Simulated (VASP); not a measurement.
CaSe, 2 atoms in the cell. Symmetry: Pm-3m, No. 221, cubic system. Conventional cell: a = 3.635 Å, b = 3.635 Å, c = 3.635 Å, α = 90.00°, β = 90.00°, γ = 90.00°. Ca (site symmetry m-3m) has 8 Se at 3.15 Å and 6 Ca at 3.63 Å within 4.1 Å. Se (site symmetry m-3m) has 8 Ca at 3.15 Å and 6 Se at 3.63 Å within 4.1 Å. 

* Program: VASP 6.6.1
* Task: single point
* Functional: PBEsol
* Potentials or basis: VASP PAW PBE potentials, release 64 (Ca_sv, Se)
* Cutoff: 500 eV
* k mesh: 2 × 2 × 2
* Occupations: gaussian, width 0.01 eV
* Spin: no spin polarisation
* Dipole correction: no
* Further INCAR settings: ALGO = Normal; EDIFF = 1e-06; NBANDS = 15

Potentials or basis: VASP PAW PBE potentials, release 64 (Ca_sv, Se).

Run with:

```sh
$ cat potpaw_PBE.64/Ca_sv/POTCAR potpaw_PBE.64/Se/POTCAR > POTCAR
$ mpirun -np 1 vasp_std > vasp.out
```

Hardware: 1 thread of AMD EPYC 7R43 64-Core Processor (Zen 3) (shared host).

Task: Estimate the wall time of this run.

Result: It took 5.4 s on 1 thread of AMD EPYC 7R43 64-Core Processor (Zen 3) (shared host), peak memory 0.12 GiB. Counts: scf iterations 12, k points 4.
